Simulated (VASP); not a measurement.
# CmBi (Fm-3m) in VASP: notebook

CmBi is run at these levels: PBE+U; tasks: single point.

Everything below comes from runs of VASP 6.6.1. Logs are shortened: lines on timing, memory, paths and dates and some standing lists are left out, and cuts for length are marked.

### Step 1. The cell of the first run

It takes space group Fm-3m (No. 225, cubic). Conventional cell: a = 6.482 Å, b = 6.482 Å, c = 6.482 Å, α = 90.00°, β = 90.00°, γ = 90.00°. Cm (site symmetry m-3m) has 6 Bi at 3.24 Å within 4.3 Å. Bi (site symmetry m-3m) has 6 Cm at 3.24 Å within 4.3 Å.

### Step 2. Single point, PBE+U, collinear spin

INCAR reads:

```
SYSTEM = CmBi
PREC = Accurate
ENCUT = 520
EDIFF = 1E-7
ISMEAR = 0
SIGMA = 0.1
LREAL = .False.
LASPH = .True.
NELM = 150
ALGO = Normal
ISIF = 2
LWAVE = .False.
LCHARG = .False.
ISPIN = 2
MAGMOM = 7.65 -0.11
LORBIT = 11
LMAXMIX = 6
LDAU = .True.
LDAUTYPE = 2
LDAUL = 3 -1
LDAUU = 4 0
LDAUJ = 0 0
LDAUPRINT = 1
GGA = PE
NBANDS = 28
```

KPOINTS reads:

```
Automatic mesh
0
Gamma
  12 12 12
  0 0 0
```

POSCAR reads:

```
CmBi
1.0
    0.0000000000      3.2411234890      3.2411234890
    3.2411234890      0.0000000000      3.2411234890
    3.2411234890      3.2411234890      0.0000000000
Cm Bi
1 1
Direct
    0.5000000000      0.5000000000      0.5000000000
    0.0000000000      0.0000000000      0.0000000000
```

Potentials or basis: VASP PAW PBE potentials, release 64 (Cm, Bi_d).

Command:

```
$ cat potpaw_PBE.64/Cm/POTCAR potpaw_PBE.64/Bi_d/POTCAR > POTCAR
$ mpirun -np 1 vasp_std > vasp.out
```

OUTCAR:

```text
SYSTEM = CmBi
   PREC = Accurate
   ENCUT = 520
   EDIFF = 1E-7
   ISMEAR = 0
   LREAL = .False.
   LASPH = .True.
   NELM = 150
   ISIF = 2
   ISPIN = 2
   LORBIT = 11
   GGA = PE

 ion  position               nearest neighbor table
   1  0.500  0.500  0.500-   2 3.24   2 3.24   2 3.24   2 3.24   2 3.24   2 3.24
   2  0.000  0.000  0.000-   1 3.24   1 3.24   1 3.24   1 3.24   1 3.24   1 3.24

  LATTYP: Found a face centered cubic cell.
 ALAT       =     6.4822469780

  Lattice vectors:

 A1 = (   0.0000000000,   3.2411234890,   3.2411234890)
 A2 = (   3.2411234890,   0.0000000000,   3.2411234890)
 A3 = (   3.2411234890,   3.2411234890,   0.0000000000)

Analysis of symmetry for initial positions (statically):
=====================================================================
 Subroutine PRICEL returns:
 Original cell was already a primitive cell.

 Routine SETGRP: Setting up the symmetry group for a
 face centered cubic supercell.

 Subroutine GETGRP returns: Found 48 space group operations
 (whereof 48 operations were pure point group operations)
 out of a pool of 48 trial point group operations.

The static configuration has the point symmetry O_h .

Analysis of symmetry for dynamics (positions and initial velocities):
=====================================================================
 Subroutine PRICEL returns:
 Original cell was already a primitive cell.

 Routine SETGRP: Setting up the symmetry group for a
 face centered cubic supercell.

 Subroutine GETGRP returns: Found 48 space group operations
 (whereof 48 operations were pure point group operations)
 out of a pool of 48 trial point group operations.

The dynamic configuration has the point symmetry O_h .

Analysis of structural, dynamic, and magnetic symmetry:
=====================================================================
 Subroutine PRICEL returns:
 Original cell was already a primitive cell.

 Routine SETGRP: Setting up the symmetry group for a
 face centered cubic supercell.

 Subroutine GETGRP returns: Found 48 space group operations
 (whereof 48 operations were pure point group operations)
 out of a pool of 48 trial point group operations.

The overall configuration has the point symmetry O_h .

 Subroutine INISYM returns: Found 48 space group operations
 (whereof 48 operations are pure point group operations),
 and found     1 'primitive' translations

----------------------------------------------------------------------------------------

                                     Primitive cell

  volume of cell :      68.0952

  direct lattice vectors                    reciprocal lattice vectors
     0.000000000  3.241123489  3.241123489    -0.154267494  0.154267494  0.154267494
     3.241123489  0.000000000  3.241123489     0.154267494 -0.154267494  0.154267494
     3.241123489  3.241123489  0.000000000     0.154267494  0.154267494 -0.154267494

[... 116 lines left out ...]
   LEPSILON=     F    determine dielectric tensor
   LRPA    =     F    only Hartree local field effects (RPA)
 spin polarized calculation
 Gauss-broadening in eV      SIGMA  =   0.10
  energy-cutoff  :      520.00
  volume of cell :       68.10
 maximum number of plane-waves:      1856
 NGX is ok and might be reduce to    36
   NGX = 17   NGY = 17   NGZ = 17

atom =   1  type =  1  l = 3

 onsite density matrix

spin component  1

  0.9905 -0.0000 -0.0001  0.0000  0.0000 -0.0000 -0.0000
 -0.0000  0.9909 -0.0000 -0.0000 -0.0000  0.0000  0.0000
 -0.0001 -0.0000  0.9906  0.0000 -0.0000  0.0000 -0.0000
  0.0000 -0.0000  0.0000  0.9904 -0.0000 -0.0000  0.0000
  0.0000 -0.0000 -0.0000 -0.0000  0.9906 -0.0000  0.0001
 -0.0000  0.0000  0.0000 -0.0000 -0.0000  0.9906 -0.0000
 -0.0000  0.0000 -0.0000  0.0000  0.0001 -0.0000  0.9905

spin component  2

  0.0110  0.0000  0.0045 -0.0000 -0.0000  0.0000  0.0000
  0.0000  0.0006 -0.0000 -0.0000  0.0000 -0.0000 -0.0000
  0.0045 -0.0000  0.0087 -0.0000 -0.0000 -0.0000  0.0000
 -0.0000 -0.0000 -0.0000  0.0144  0.0000  0.0000  0.0000
 -0.0000  0.0000 -0.0000  0.0000  0.0087  0.0000 -0.0045
  0.0000 -0.0000 -0.0000  0.0000  0.0000  0.0052  0.0000
  0.0000 -0.0000  0.0000  0.0000 -0.0045  0.0000  0.0110

 occupancies and eigenvectors

  o =  0.0006  v =  0.0000  0.0000  0.0000  0.0000  0.0000  0.0000  0.0000 -0.0000  1.0000  0.0000 -0.0000 -0.0000 -0.0000 -0.0000      0.0000  0.0000  0.0000  0.0000  0.0000  0.0000  0.0000  0.0000  0.0000  0.0000  0.0000  0.0000  0.0000  0.0000
  o =  0.0052  v =  0.0000  0.0000  0.0000  0.0000  0.0000  0.0000  0.0000 -0.0028  0.0000  0.0037 -0.0000 -0.0102  0.9999 -0.0079      0.0000  0.0000  0.0000  0.0000  0.0000  0.0000  0.0000  0.0000  0.0000  0.0000  0.0000  0.0000  0.0000  0.0000
  o =  0.0052  v =  0.0000  0.0000  0.0000  0.0000  0.0000  0.0000  0.0000  0.0010 -0.0000 -0.0012 -0.0000  0.7905  0.0130  0.6123      0.0000  0.0000  0.0000  0.0000  0.0000  0.0000  0.0000  0.0000  0.0000  0.0000  0.0000  0.0000  0.0000  0.0000
  o =  0.0052  v =  0.0000  0.0000  0.0000  0.0000  0.0000  0.0000  0.0000  0.6124  0.0000 -0.7906 -0.0000 -0.0013  0.0046 -0.0010      0.0000  0.0000  0.0000  0.0000  0.0000  0.0000  0.0000  0.0000  0.0000  0.0000  0.0000  0.0000  0.0000  0.0000
  o =  0.0144  v =  0.0000  0.0000  0.0000  0.0000  0.0000  0.0000  0.0000 -0.0000 -0.0000  0.0000 -1.0000 -0.0034 -0.0000  0.0044      0.0000  0.0000  0.0000  0.0000  0.0000  0.0000  0.0000  0.0000  0.0000  0.0000  0.0000  0.0000  0.0000  0.0000
  o =  0.0144  v =  0.0000  0.0000  0.0000  0.0000  0.0000  0.0000  0.0000 -0.0000 -0.0000 -0.0000  0.0056 -0.6124 -0.0000  0.7906      0.0000  0.0000  0.0000  0.0000  0.0000  0.0000  0.0000  0.0000  0.0000  0.0000  0.0000  0.0000  0.0000  0.0000
  o =  0.0144  v =  0.0000  0.0000  0.0000  0.0000  0.0000  0.0000  0.0000  0.7906 -0.0000  0.6124 -0.0000 -0.0000 -0.0000  0.0000      0.0000  0.0000  0.0000  0.0000  0.0000  0.0000  0.0000  0.0000  0.0000  0.0000  0.0000  0.0000  0.0000  0.0000
  o =  0.9904  v = -0.0002  0.0000 -0.0002  0.9850  0.1056  0.0000 -0.1364  0.0000  0.0000  0.0000  0.0000  0.0000  0.0000  0.0000      0.0000  0.0000  0.0000  0.0000  0.0000  0.0000  0.0000  0.0000  0.0000  0.0000  0.0000  0.0000  0.0000  0.0000
  o =  0.9904  v =  0.0222  0.0000  0.0172  0.1724 -0.6030 -0.0000  0.7784  0.0000  0.0000  0.0000  0.0000  0.0000  0.0000  0.0000      0.0000  0.0000  0.0000  0.0000  0.0000  0.0000  0.0000  0.0000  0.0000  0.0000  0.0000  0.0000  0.0000  0.0000
  o =  0.9904  v =  0.7903  0.0000  0.6121 -0.0046  0.0170  0.0000 -0.0219  0.0000  0.0000  0.0000  0.0000  0.0000  0.0000  0.0000      0.0000  0.0000  0.0000  0.0000  0.0000  0.0000  0.0000  0.0000  0.0000  0.0000  0.0000  0.0000  0.0000  0.0000
  o =  0.9906  v = -0.0012 -0.0000  0.0015  0.0000 -0.1099 -0.9903 -0.0851  0.0000  0.0000  0.0000  0.0000  0.0000  0.0000  0.0000      0.0000  0.0000  0.0000  0.0000  0.0000  0.0000  0.0000  0.0000  0.0000  0.0000  0.0000  0.0000  0.0000  0.0000
  o =  0.9906  v =  0.6096 -0.0000 -0.7869  0.0000  0.0747 -0.0151  0.0578  0.0000  0.0000  0.0000  0.0000  0.0000  0.0000  0.0000      0.0000  0.0000  0.0000  0.0000  0.0000  0.0000  0.0000  0.0000  0.0000  0.0000  0.0000  0.0000  0.0000  0.0000
  o =  0.9906  v =  0.0586 -0.0000 -0.0756 -0.0000 -0.7793  0.1382 -0.6037  0.0000  0.0000  0.0000  0.0000  0.0000  0.0000  0.0000      0.0000  0.0000  0.0000  0.0000  0.0000  0.0000  0.0000  0.0000  0.0000  0.0000  0.0000  0.0000  0.0000  0.0000
  o =  0.9909  v =  0.0000  1.0000 -0.0000 -0.0000 -0.0000 -0.0000  0.0000  0.0000  0.0000  0.0000  0.0000  0.0000  0.0000  0.0000      0.0000  0.0000  0.0000  0.0000  0.0000  0.0000  0.0000  0.0000  0.0000  0.0000  0.0000  0.0000  0.0000  0.0000

 number of electron      32.9999998 magnetization       7.0180551

 Free energy of the ion-electron system (eV)
  ---------------------------------------------------
  ext. energy  EPLUGINS =         0.00000000
  ---------------------------------------------------
  free energy    TOTEN  =       -22.64352401 eV

  energy without entropy =      -22.64217869  energy(sigma->0) =      -22.64285135

 E-fermi :   7.4571     XC(G=0): -10.0032

 val. band max:        7.4337351529   @ k =   0.0833   0.0000   0.0000
 cond. band min:       7.4777150365   @ k =   0.0833   0.0833   0.0000
 fundamental gap:      0.0439798836
 Fermi energy:         7.4571371727

 spin component 1

 k-point     1 :       0.0000    0.0000    0.0000
  band No.  band energies     occupation
      1     -45.2520      1.00000
      2     -14.9569      1.00000
      3     -14.9569      1.00000
      4     -14.9569      1.00000
      5     -14.4260      1.00000
      6     -14.4260      1.00000
[... 1481 lines left out ...]
     27      16.1768      0.00000
     28      16.6070      0.00000

 [... further k-points ...]

------------------------ aborting loop because EDIFF is reached ----------------------------------------

  FORCE on cell =-STRESS in cart. coord.  units (eV):
  Direction    XX          YY          ZZ          XY          YZ          ZX
  --------------------------------------------------------------------------------------
  -------------------------------------------------------------------------------------
  Total       -0.0281593     -0.0281593     -0.0281593      0.0000000      0.0000000      0.0000000
  in kB       -0.6625446     -0.6625446     -0.6625446      0.0000000      0.0000000      0.0000000
  external PRESSURE =      -0.6625446 kB  Pullay stress =       0.0000000 kB

 VOLUME and BASIS-vectors are now :
 -----------------------------------------------------------------------------
  energy-cutoff  :      520.00
  volume of cell :       68.10
      direct lattice vectors                 reciprocal lattice vectors
     0.000000000  3.241123489  3.241123489    -0.154267494  0.154267494  0.154267494
     3.241123489  0.000000000  3.241123489     0.154267494 -0.154267494  0.154267494
     3.241123489  3.241123489  0.000000000     0.154267494  0.154267494 -0.154267494

 POSITION                                       TOTAL-FORCE (eV/Angst)
 -----------------------------------------------------------------------------------
      3.24112      3.24112      3.24112        -0.000000     -0.000000     -0.000000
      0.00000      0.00000      0.00000         0.000000      0.000000      0.000000
 -----------------------------------------------------------------------------------
    total drift:                                0.000000      0.000000      0.000000

  FREE ENERGIE OF THE ION-ELECTRON SYSTEM (eV)
  ---------------------------------------------------
  free  energy   TOTEN  =       -22.6435240053 eV

  energy  without entropy=      -22.6421786931  energy(sigma->0) =      -22.64285135

 total charge

# of ion       s       p       d       f       tot
--------------------------------------------------
    1        2.161   6.224   0.670   6.978  16.033
    2        1.433   1.727   9.882   0.000  13.043
--------------------------------------------------
tot          3.595   7.951  10.552   6.978  29.076

 magnetization (x)

# of ion       s       p       d       f       tot
--------------------------------------------------
    1        0.026  -0.119   0.141   6.861   6.908
    2       -0.007  -0.112   0.006   0.000  -0.113
--------------------------------------------------
tot          0.018  -0.231   0.147   6.861   6.796
```

It took 7.5 min on 1 thread of Intel Xeon Platinum 8259CL at 2.50GHz (Skylake/Cascade Lake), shared host; peak memory 0.41 GiB.

Results:

- Free energy: -22.6435 eV
- Pressure: -0.1 GPa
- Band gap on the k mesh: zero (filled and empty bands overlap)
- Net moment: 7.02 μB per cell
- Site moments: Cm +6.91; Bi -0.11 μB
- Valence electrons inside the program's atomic spheres: Cm 16.03; Bi 13.04

Levels at points of the mesh, in eV from the Fermi level:
Spin up:
```
           k point  band 17  band 18  band 19  band 20  band 21  band 22  band 23  band 24
(0.00, 0.00, 0.00)    -5.33     0.82     0.82     0.82     1.06     1.06     1.06     1.31
(0.50, 0.00, 0.00)    -5.29    -4.41    -1.91    -1.91     2.46     2.55     2.55     3.15
(0.50, 0.50, 0.00)    -5.35    -2.40    -0.63    -0.32    -0.32     1.36     2.49     3.33
```
Spin down:
| k point | band 10 | band 11 | band 12 | band 13 | band 14 | band 15 | band 16 | band 17 |
| --- | --- | --- | --- | --- | --- | --- | --- | --- |
| (0.00, 0.00, 0.00) | -11.06 | 0.18 | 0.18 | 0.18 | 1.73 | 1.73 | 1.73 | 1.82 |
| (0.50, 0.00, 0.00) | -9.88 | -4.12 | -1.60 | -1.60 | 1.90 | 2.28 | 2.28 | 2.46 |
| (0.50, 0.50, 0.00) | -10.32 | -2.20 | -0.59 | -0.59 | 0.05 | 2.19 | 2.32 | 2.33 |

Eigenvalues of the final occupation matrices:
| site | spin | trace | eigenvalues |
| --- | --- | --- | --- |
| site 1 f | 1 | 6.93 | 0.99 0.99 0.99 0.99 0.99 0.99 0.99 |
| site 1 f | 2 | 0.06 | 0.00 0.01 0.01 0.01 0.01 0.01 0.01 |

Caveat: the magnetic or orbital state may not be the lowest; spin-orbit coupling is left out, which moves the levels of the heavy elements; the U is typed as a test and isn't derived for this compound.

### Step 3. Single point, PBE+U, collinear spin

This run uses another cell than the first one, of 33.26 Å³/atom.

Edit INCAR of step 2 so:

```diff
@@ -3,3 +3,3 @@
 ENCUT = 520
-EDIFF = 1E-7
+EDIFF = 1E-6
 ISMEAR = 0
@@ -14,3 +14,3 @@
 ISPIN = 2
-MAGMOM = 7.65 -0.11
+MAGMOM = 7 0
 LORBIT = 11
```

KPOINTS reads:

```
regular mesh
0
Gamma
  6 6 6
  0 0 0
```

POSCAR reads:

```
CmBi
1.0
    0.0000000000      3.2158789209      3.2158789209
    3.2158789209      0.0000000000      3.2158789209
    3.2158789209      3.2158789209      0.0000000000
Cm Bi
1 1
Direct
    0.5000000000      0.5000000000      0.5000000000
    0.0000000000      0.0000000000      0.0000000000
```

Potentials or basis: VASP PAW PBE potentials, release 64 (Cm, Bi_d).

Command:

```
$ cat potpaw_PBE.64/Cm/POTCAR potpaw_PBE.64/Bi_d/POTCAR > POTCAR
$ mpirun -np 1 vasp_std > vasp.out
```

Run time: 2 min. Hardware: 1 thread of Intel Xeon Platinum 8259CL at 2.50GHz (Skylake/Cascade Lake), shared host; peak memory 0.29 GiB.

The run converged. Its results:

```
Free energy                                           : -22.6249 eV
Pressure                                              : 0.9 GPa
Band gap on the k mesh                                : zero (filled and empty bands overlap)
Net moment                                            : 7.02 μB per cell
Site moments                                          : Cm +6.91; Bi -0.11 μB
Valence electrons inside the program's atomic spheres : Cm 16.06; Bi 13.06
```

Levels at points of the mesh, in eV from the Fermi level:
Spin up:
```tsv
k point	band 17	band 18	band 19	band 20	band 21	band 22	band 23	band 24
(0.00, 0.00, 0.00)	-5.20	0.87	0.87	0.87	1.18	1.18	1.18	1.53
(0.50, 0.00, 0.00)	-5.16	-4.43	-1.89	-1.89	2.59	2.66	2.66	3.27
(0.50, 0.50, 0.00)	-5.22	-2.37	-0.61	-0.23	-0.23	1.53	2.62	3.47
```
Spin down:
| k point | band 11 | band 12 | band 13 | band 14 | band 15 | band 16 |
| --- | --- | --- | --- | --- | --- | --- |
| (0.00, 0.00, 0.00) | 0.26 | 0.26 | 0.26 | 1.78 | 1.78 | 1.78 |
| (0.50, 0.00, 0.00) | -4.13 | -1.57 | -1.57 | 1.98 | 2.38 | 2.38 |
| (0.50, 0.50, 0.00) | -2.15 | -0.52 | -0.52 | 0.06 | 2.38 | 2.43 |

Eigenvalues of the final occupation matrices:
```
    site  spin  trace                         eigenvalues
site 1 f     1   6.93  0.99 0.99 0.99 0.99 0.99 0.99 0.99
site 1 f     2   0.06  0.00 0.01 0.01 0.01 0.01 0.01 0.01
```

Caveat: the magnetic or orbital state may not be the lowest; spin-orbit coupling is left out, which moves the levels of the heavy elements; the U is typed as a test and isn't derived for this compound.

The gap in the log of VASP goes by the Fermi energy; the results here count the filled bands.